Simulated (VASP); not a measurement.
Ba, 1 atom in the cell. It takes space group Fm-3m (No. 225, cubic). Conventional cell: a = 6.201 Å, b = 6.201 Å, c = 6.201 Å, α = 90.00°, β = 90.00°, γ = 90.00°. Ba (site symmetry m-3m) has 12 Ba at 4.38 Å within 5.8 Å. This isn't the form of Ba at room conditions, which is bcc.

| Property | Result |
| --- | --- |
| Program | VASP 6.6.1 |
| Task | single point |
| Functional | PBEsol |
| Potentials or basis | VASP PAW PBE potentials, release 64 (Ba_sv) |
| Cutoff | 520 eV |
| k mesh | 7 × 7 × 7 |
| Occupations | fermi-dirac, width 0.05 eV |
| Spin | no spin polarisation |
| Dipole correction | no |
| Further INCAR settings | ALGO = Normal; EDIFF = 1e-07; NBANDS = 11 |

Potentials or basis: VASP PAW PBE potentials, release 64 (Ba_sv).

Command:

```sh
$ cat potpaw_PBE.64/Ba_sv/POTCAR > POTCAR
$ mpirun -np 1 vasp_std > vasp.out
```

Hardware: 1 thread of Intel(R) Xeon(R) 6975P-C (Granite Rapids), with other jobs on the host.

Problem. Estimate the wall time of this run.

Solution. Wall time 7.7 s on 1 thread of Intel(R) Xeon(R) 6975P-C (Granite Rapids), on a shared host, peak memory 0.19 GiB. Counts: scf iterations 10, k points 20.
